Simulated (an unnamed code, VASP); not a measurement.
**In2Se: VASP beside the unnamed code**

File INCAR:

```
SYSTEM = In2Se
ALGO = Normal
EDIFF = 1E-7
ENCUT = 520
GGA = PE
ISIF = 2
ISMEAR = 0
LASPH = .TRUE.
LCHARG = .FALSE.
LREAL = .FALSE.
LWAVE = .FALSE.
NBANDS = 23
NELM = 100
PREC = Accurate
SIGMA = 0.1
```

Contents of KPOINTS:

```
k-points
0
G
  6 6 1
  0 0 0
```

The input POSCAR:

```
In2Se
1.0
    2.8406594600      0.0000000000      0.0000000000
   -1.4203297300      2.4600832500      0.0000000000
    0.0000000000      0.0000000000     15.1250434600
In Se
2 1
Direct
    0.6666666700      0.3333333300      0.9079995200
    0.6666666700      0.3333333300      0.0920004800
    0.3333333300      0.6666666700      0.0000000000
```

Input for the unnamed code:

```yaml
crystal:
  lattice:
    - [2.84065946, 0.0, 0.0]
    - [-1.42032973, 2.46008325, 0.0]
    - [0.0, 0.0, 15.12504346]
  atoms:
    - { symbol: In, position: [0.66666667, 0.33333333, 0.90799952] }
    - { symbol: In, position: [0.66666667, 0.33333333, 0.09200048] }
    - { symbol: Se, position: [0.33333333, 0.66666667, 0.0] }
basis:
  ecutwfc: 420
kpoints:
  mp_grid: { grid: [6, 6, 1] }
hamiltonian:
  xc: pbe
scf:
  occupations: { method: gaussian, width: 0.1 }
  lower_state_search: "off"
output:
  forces: true
  stress: true
  eigenvalues: true
```

Change from the starting cell: species swapped into the WS2 type (P-6m2, No. 187).

Alike in both runs: task single point; functional PBE; k mesh 6 × 6 × 1; occupations gaussian, width 0.1 eV; no spin polarisation.

|  | VASP | unnamed code |
| --- | --- | --- |
| version | VASP 6.6.1 | unnamed code |
| potentials or method | VASP PAW PBE potentials, release 64 (In_d, Se), cutoff 520 eV | scalar-relativistic, plane waves, PAW |
| valence electrons in the cell | 32 | 42 |

The unnamed code gave:

| Item | Value |
| --- | --- |
| gap on the k mesh at the Fermi level (eV) | 0.64 |
| least direct gap on the mesh (eV) | 0.64 |
| rms of the force components (eV/Å) | 10.375 |

Task: Estimate VASP's values.

Result: gap on the k mesh at the Fermi level (eV): 0.64; least direct gap on the mesh (eV): 0.64; rms of the force components (eV/Å): 10.462.

Atom by atom the forces differ by 0.087 eV/Å (rms over components). VASP's potentials hold 32 valence electrons a cell and the unnamed code's 42, so a difference there can come from the potentials and not from the codes.

The k mesh is coarse, so the values compare programs but aren't converged. Noted on VASP's run: the cell as given lies far from equilibrium.

Time and hardware:

|  | VASP | unnamed code |
| --- | --- | --- |
| wall time | not given | 2 s |
| run on | 1 core | 1 thread |
| processor | AMD EPYC 9R45 (Zen 5) | Arm Neoverse V2 |
| launch command | `mpirun -np 1 vasp_std > vasp.out` | `dft run input.yaml --threads 1 --pin off --max-ram 2048MiB --backend cpu --events-out ev --progress --plain --runs-dir out` |

Each time is that of a single run on a host shared with other jobs, which can slow it. A time includes anything else that the run computed. The unnamed code was a development build.
